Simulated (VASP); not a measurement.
# Y (P6_3/mmc) in VASP: further runs

Y is run at these levels: PBE; tasks: single point, relaxation of cell and atoms.

Program: VASP 6.6.1. These are calculated values, not measurements. Logs are shortened: lines on timing, memory, paths and dates and some standing lists are left out, and cuts for length are marked.

### Step 1. The cell of the first run

It takes space group P6_3/mmc (No. 194, hexagonal). Conventional cell: a = 3.306 Å, b = 3.306 Å, c = 10.627 Å, α = 90.00°, β = 90.00°, γ = 120.00°. Within 4.3 Å of Y (site symmetry -3m) lie 12 Y at 3.27 to 3.31 Å. Y (site symmetry -6m2) has 12 Y at 3.27 to 3.31 Å within 4.3 Å.

### Step 2. Single point, PBE

Input file INCAR:

```
PREC = Accurate
ENCUT = 520
EDIFF = 1E-6
ISMEAR = 0
SIGMA = 0.1
LREAL = F
LASPH = T
NELM = 60
ALGO = Fast
ISIF = 2
LWAVE = F
LCHARG = F
GGA = PE
NBANDS = 30
```

Input file KPOINTS:

```
regular mesh
0
Gamma
  15 15 4
```

Input file POSCAR:

```
Y
1.0
    3.3060554782      0.0000000000      0.0000000000
   -1.6530277391      2.8631280304      0.0000000000
    0.0000000000      0.0000000000     10.6269463738
Y
4
Direct
    0.0000000000      0.0000000000      0.0000000000
    0.3333333333      0.6666666667      0.2500000000
    0.0000000000      0.0000000000      0.5000000000
    0.6666666667      0.3333333333      0.7500000000
```

Potentials or basis: VASP PAW PBE potentials, release 64 (Y_sv).

Launch:

```bash
$ cat potpaw_PBE.64/Y_sv/POTCAR > POTCAR
$ mpirun -np 1 vasp_std > vasp.out
```

OUTCAR:

```text
PREC = Accurate
   ENCUT = 520
   EDIFF = 1E-6
   ISMEAR = 0
   LREAL = F
   LASPH = T
   NELM = 60
   ISIF = 2
   GGA = PE

 ion  position               nearest neighbor table
   1  0.000  0.000  0.000-   2 3.27   4 3.27   2 3.27   4 3.27   4 3.27   2 3.27
   2  0.333  0.667  0.250-   1 3.27   3 3.27   1 3.27   3 3.27   1 3.27   3 3.27
   3  0.000  0.000  0.500-   2 3.27   4 3.27   2 3.27   4 3.27   4 3.27   2 3.27
   4  0.667  0.333  0.750-   1 3.27   3 3.27   1 3.27   3 3.27   1 3.27   3 3.27

  LATTYP: Found a hexagonal cell.
 ALAT       =     3.3060554782
 C/A-ratio  =     3.2143883985

  Lattice vectors:

 A1 = (   3.3060554782,   0.0000000000,   0.0000000000)
 A2 = (  -1.6530277391,   2.8631280304,   0.0000000000)
 A3 = (   0.0000000000,   0.0000000000,  10.6269463738)

Analysis of symmetry for initial positions (statically):
=====================================================================
 Subroutine PRICEL returns:
 Original cell was already a primitive cell.

 Routine SETGRP: Setting up the symmetry group for a
 hexagonal supercell.

 Subroutine GETGRP returns: Found 24 space group operations
 (whereof 12 operations were pure point group operations)
 out of a pool of 24 trial point group operations.

The static configuration has the point symmetry D_3d.
 The point group associated with its full space group is D_6h.

Analysis of symmetry for dynamics (positions and initial velocities):
=====================================================================
 Subroutine PRICEL returns:
 Original cell was already a primitive cell.

 Routine SETGRP: Setting up the symmetry group for a
 hexagonal supercell.

 Subroutine GETGRP returns: Found 24 space group operations
 (whereof 12 operations were pure point group operations)
 out of a pool of 24 trial point group operations.

The dynamic configuration has the point symmetry D_3d.
 The point group associated with its full space group is D_6h.

 Subroutine INISYM returns: Found 24 space group operations
 (whereof 12 operations are pure point group operations),
 and found     1 'primitive' translations

----------------------------------------------------------------------------------------

                                     Primitive cell

  volume of cell :     100.5911

  direct lattice vectors                    reciprocal lattice vectors
     3.306055478  0.000000000  0.000000000     0.302475263  0.174634174  0.000000000
    -1.653027739  2.863128030  0.000000000     0.000000000  0.349268349  0.000000000
     0.000000000  0.000000000 10.626946374     0.000000000  0.000000000  0.094100409

  length of vectors
     3.306055478  3.306055478 10.626946374     0.349268349  0.349268349  0.094100409

  position of ions in fractional coordinates (direct lattice)
     0.000000000  0.000000000  0.000000000
     0.333333333  0.666666667  0.250000000
     0.000000000  0.000000000  0.500000000
     0.666666667  0.333333333  0.750000000

  ion indices of the primitive-cell ions
   primitive index   ion index
                 1           1
                 2           2
                 3           3
                 4           4

----------------------------------------------------------------------------------------

 KPOINTS: regular mesh

Automatic generation of k-mesh.
 Grid dimensions read from file:
 generate k-points for:   15   15    4

 Generating k-lattice:

  Cartesian coordinates                     Fractional coordinates (reciprocal lattice)
     0.020165018  0.011642278  0.000000000     0.066666667  0.000000000  0.000000000
     0.000000000  0.023284557  0.000000000     0.000000000  0.066666667  0.000000000
     0.000000000  0.000000000  0.023525102     0.000000000  0.000000000  0.250000000

  Length of vectors
     0.023284557  0.023284557  0.023525102

  Shift w.r.t. Gamma in fractional coordinates (k-lattice)
     0.000000000  0.000000000  0.000000000

 Subroutine IBZKPT returns following result:
 ===========================================

 Found     81 irreducible k-points:

 Following reciprocal coordinates:
            Coordinates               Weight
  0.000000  0.000000  0.000000      1.000000
  0.066667 -0.000000  0.000000      6.000000
  0.133333  0.000000  0.000000      6.000000
  0.200000  0.000000  0.000000      6.000000
  0.266667  0.000000  0.000000      6.000000
  0.333333  0.000000  0.000000      6.000000
[... 16 lines left out ...]
  0.333333  0.200000  0.000000     12.000000
  0.400000  0.200000  0.000000      6.000000
 [... further k-points ...]
   k-points           NKPTS =     81   k-points in BZ     NKDIM =     81   number of bands    NBANDS=     30
   number of dos      NEDOS =    301   number of ions     NIONS =      4
   total plane-waves  NPLWV =  62720
   dimension x,y,z NGX =    28 NGY =   28 NGZ =   80
   dimension x,y,z NGXF=    56 NGYF=   56 NGZF=  160
   ions per type =               4
   NGX,Y,Z   is equivalent  to a cutoff of  14.08, 14.08, 12.52 a.u.
   NGXF,Y,Z  is equivalent  to a cutoff of  28.16, 28.16, 25.03 a.u.
 SYSTEM =  unknown system
   PREC   = accura    normal or accurate (medium, high low for compatibility)
   ISTART =      0    job   : 0-new  1-cont  2-samecut
   ICHARG =      2    charge: 1-file 2-atom 10-const
   ISPIN  =      1    spin polarized calculation?
   LNONCOLLINEAR =      F non collinear calculations
   LSORBIT =      F    spin-orbit coupling
   LASPH  =      T    aspherical Exc in radial PAW
   ENCUT  =  520.0 eV  38.22 Ry    6.18 a.u.   6.15  6.15 19.76*2*pi/ulx,y,z
   NELM   =     60;   NELMIN=  2; NELMDL= -5     # of ELM steps
   EDIFF  = 0.1E-05   stopping-criterion for ELM
   LREAL  =      F    real-space projection
   EDIFFG = 0.1E-04   stopping-criterion for IOM
   NSW    =      0    number of steps for IOM
   IBRION =     -1    ionic relax: 0-MD 1-quasi-New 2-CG
   NFREE  =      0    steps in history (QN), initial steepest desc. (CG)
   ISIF   =      2    stress and relaxation
   ISYM   =      2    0-nonsym 1-usesym 2-fastsym
   POTIM  = 0.5000    time-step for ionic-motion
   TEBEG  =    0.0;   TEEND  =   0.0 temperature during run
   PSTRESS=    0.0 pullay stress
   NELECT =      44.0000    total number of electrons
   NUPDOWN=      -1.0000    fix difference up-down
   EMIN   =  10.00;   EMAX   =-10.00  energy-range for DOS
   EFERMI =   0.00;   METHOD = LEGACY
   ISMEAR =     0;   SIGMA  =   0.10  broadening in eV -4-tet -1-fermi 0-gaus
   EFERMI_NEDOS =   21; number of points for ismear=-14 and -15
   IALGO  =     68    algorithm
   IMIX   =      4    mixing-type and parameters
     AMIX     =   0.40;   BMIX     =  1.00
     AMIX_MAG =   1.60;   BMIX_MAG =  1.00
  volume/ion in A,a.u.               =      25.15       169.71
  Fermi-wavevector in a.u.,A,eV,Ry     =   1.242718  2.348397 21.012131  1.544348
  Thomas-Fermi vector in A             =   2.377060
   LORBIT       =      0    0 simple, 1 ext, 2 COOP (PROOUT), +10 PAW based schemes
   GGA     = PE    functional components
   LHFCALC =     F    Hartree Fock is set to
   AEXX    =    0.0000 exact exchange contribution
   IVDW    =     0    specifies the selected vdW correction
   LEPSILON=     F    determine dielectric tensor
   LRPA    =     F    only Hartree local field effects (RPA)
 non-spin polarized calculation
 RMM-DIIS sequential band-by-band and
 Gauss-broadening in eV      SIGMA  =   0.10
  energy-cutoff  :      520.00
  volume of cell :      100.59
 maximum number of plane-waves:      2751
 NGX is ok and might be reduce to    28

 number of electron      44.0000003 magnetization

 Free energy of the ion-electron system (eV)
  ---------------------------------------------------
  ext. energy  EPLUGINS =         0.00000000
  ---------------------------------------------------
  free energy    TOTEN  =       -24.59990014 eV

  energy without entropy =      -24.57920040  energy(sigma->0) =      -24.58955027

 E-fermi :   4.4532     XC(G=0): -10.5138

 val. band max:        4.4469903189   @ k =   0.2000   0.0000   0.2500
 cond. band min:       4.4543587187   @ k =   0.1333   0.1333   0.0000
 fundamental gap:      0.0073683998
 Fermi energy:         4.4531603157

 k-point     1 :       0.0000    0.0000    0.0000
  band No.  band energies     occupation
      1     -37.7101      2.00000
      2     -37.6145      2.00000
      3     -37.6044      2.00000
      4     -37.5063      2.00000
      5     -18.3955      2.00000
      6     -17.7713      2.00000
[... 22 lines left out ...]
     29       6.8054      0.00000
     30       6.8276      0.00000

 k-point     2 :       0.0667   -0.0000    0.0000
  band No.  band energies     occupation
      1     -37.7031      2.00000
      2     -37.6093      2.00000
      3     -37.5992      2.00000
      4     -37.5031      2.00000
      5     -18.3775      2.00000
      6     -17.7772      2.00000
[... 22 lines left out ...]
     29       6.9160      0.00000
     30       6.9351      0.00000

 k-point     3 :       0.1333    0.0000    0.0000
  band No.  band energies     occupation
      1     -37.6829      2.00000
      2     -37.5948      2.00000
      3     -37.5847      2.00000
      4     -37.4944      2.00000
      5     -18.3250      2.00000
      6     -17.8024      2.00000
[... 22 lines left out ...]
     29       6.8779      0.00000
     30       7.2335      0.00000

 k-point     4 :       0.2000    0.0000    0.0000
  band No.  band energies     occupation
      1     -37.6524      2.00000
      2     -37.5732      2.00000
      3     -37.5631      2.00000
      4     -37.4823      2.00000
      5     -18.2438      2.00000
      6     -17.8692      2.00000
[... 616 lines left out ...]
     29       6.8600      0.00000
     30       7.2075      0.00000

 k-point    23 :       0.3333    0.2000    0.0000
  band No.  band energies     occupation
      1     -37.5115      2.00000
      2     -37.4886      2.00000
      3     -37.4787      2.00000
      4     -37.4558      2.00000
      5     -18.2129      2.00000
      6     -18.1903      2.00000
[... 22 lines left out ...]
     29       6.9818      0.00000
     30       7.6051      0.00000

 k-point    24 :       0.4000    0.2000    0.0000
  band No.  band energies     occupation
      1     -37.5006      2.00000
      2     -37.4843      2.00000
      3     -37.4745      2.00000
      4     -37.4582      2.00000
      5     -18.2334      2.00000
      6     -18.2047      2.00000
[... 22 lines left out ...]
     29       7.0742      0.00000
     30       7.8355      0.00000

 [... further k-points ...]

------------------------ aborting loop because EDIFF is reached ----------------------------------------

  FORCE on cell =-STRESS in cart. coord.  units (eV):
  Direction    XX          YY          ZZ          XY          YZ          ZX
  --------------------------------------------------------------------------------------
  -------------------------------------------------------------------------------------
  Total        9.2502986      9.2502986      9.2621654      0.0000000      0.0000000      0.0000000
  in kB      147.3353428    147.3353428    147.5243535      0.0000000      0.0000000      0.0000000
  external PRESSURE =     147.3983463 kB  Pullay stress =       0.0000000 kB

 VOLUME and BASIS-vectors are now :
 -----------------------------------------------------------------------------
  energy-cutoff  :      520.00
  volume of cell :      100.59
      direct lattice vectors                 reciprocal lattice vectors
     3.306055478  0.000000000  0.000000000     0.302475263  0.174634174  0.000000000
    -1.653027739  2.863128030  0.000000000     0.000000000  0.349268349  0.000000000
     0.000000000  0.000000000 10.626946374     0.000000000  0.000000000  0.094100409

 POSITION                                       TOTAL-FORCE (eV/Angst)
 -----------------------------------------------------------------------------------
      0.00000      0.00000      0.00000         0.000000      0.000000     -0.000000
     -0.00000      1.90875      2.65674         0.000000      0.000000     -0.000000
      0.00000      0.00000      5.31347         0.000000      0.000000     -0.000000
      1.65303      0.95438      7.97021        -0.000000      0.000000      0.000000
 -----------------------------------------------------------------------------------
    total drift:                                0.000000     -0.000000      0.000000

  FREE ENERGIE OF THE ION-ELECTRON SYSTEM (eV)
  ---------------------------------------------------
  free  energy   TOTEN  =       -24.5999001396 eV

  energy  without entropy=      -24.5792004039  energy(sigma->0) =      -24.58955027
```

Run time: 9.7 min. Hardware: 1 thread of Intel Xeon Platinum 8375C at 2.90GHz (Ice Lake), shared host; peak memory 0.38 GiB.

Results:

```yaml
Free_energy: -24.5999 eV
Pressure: 14.7 GPa
Band_gap_on_the_k_mesh: zero (bands 22 and 23 overlap by 1.63 eV)
```

Caveat: the cell stands under pressure.

[end of part 1 of 3]

The gap in the log of VASP goes by the Fermi energy; the results here count the filled bands.